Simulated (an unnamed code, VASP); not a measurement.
# AlOs: VASP beside the unnamed code

The input INCAR:

```
  PREC = Accurate
  ENCUT = 560
  EDIFF = 1E-6
  ISMEAR = -1
  SIGMA = 0.05
  LREAL = False
  LASPH = True
  NELM = 120
  ALGO = Normal
  ISIF = 2
  LWAVE = False
  LCHARG = True
  LELF = True
  LVHAR = True
  NBANDS = 16
  GGA_COMPAT = False
```

KPOINTS

```
regular mesh
0
Gamma
  10 10 10
```

Contents of POSCAR:

```
AlOs
1.0
    2.9979119800      0.0000000000      0.0000000000
    0.0000000000      2.9979119800      0.0000000000
    0.0000000000      0.0000000000      2.9979119800
Al Os
1 1
Direct
   -0.1050000000     -0.1050000000     -0.1050000000
    0.6050000000      0.6050000000      0.6050000000
```

Input for the unnamed code:

```yaml
crystal:
  lattice:
    - [2.99791198, 0.0, 0.0]
    - [0.0, 2.99791198, 0.0]
    - [0.0, 0.0, 2.99791198]
  atoms:
    - { symbol: Al, position: [-0.105, -0.105, -0.105] }
    - { symbol: Os, position: [0.605, 0.605, 0.605] }
kpoints:
  mp_grid: { grid: [10, 10, 10] }
scf:
  occupations: { method: fermi_dirac, width: 0.05 }
hamiltonian:
  xc: lda
  pseudopotentials: { kind: paw }
output:
  forces: true
  stress: true
  eigenvalues: true
  populations: true
```

Change from the starting cell: shortest bond scaled by 0.58, PAW files.

Alike in both runs: task single point; functional LDA; k mesh 10 × 10 × 10; occupations fermi-dirac, width 0.05 eV; no spin polarisation.

|  | VASP | unnamed code |
| --- | --- | --- |
| version | VASP 6.6.1 | unnamed code |
| potentials or method | VASP PAW LDA potentials, release 64 (Al, Os_sv_GW) | PAW with the unnamed code's default frozen-core files, scalar-relativistic |
| plane-wave cutoff (eV) | 560 | 420 |
| valence electrons in the cell | 19 | 19 |

|  | VASP | unnamed code | unnamed code less VASP |
| --- | --- | --- | --- |
| pressure (GPa) | 171.8 | 179.2 | +7.38 |
| traceless stress, the component that is largest in VASP (GPa) | 169.34 | 176.94 | +7.603 |
| rms of the force components (eV/Å) | 34.265 | 35.712 | +1.4465 |

LDA's correlation is that of Perdew and Zunger in VASP and of Perdew and Wang (1992) in the unnamed code. Atom by atom the forces differ by 1.447 eV/Å (rms over components). Both programs put the cell under a high pressure, so it lies far from rest at this level.

Spin-orbit coupling is off throughout. Noted on VASP's run: the cell as given lies far from equilibrium.

How long it took:

|  | VASP | unnamed code |
| --- | --- | --- |
| wall time | not given | 6.4 s |
| run on | 1 core | 1 thread |
| processor | AMD EPYC 9R45 (Zen 5) | Arm Neoverse V1 |
| launch command | `mpirun -np 1 vasp_std > vasp.out` | `dft run input.yaml --threads 1 --pin off --max-ram 2048MiB --backend cpu --events-out ev --progress --plain --runs-dir out` |

Each run was timed once on a host shared with other jobs, which can slow it. A time includes anything else that the run computed. The unnamed code was a development build. These times show the scale of the cost.
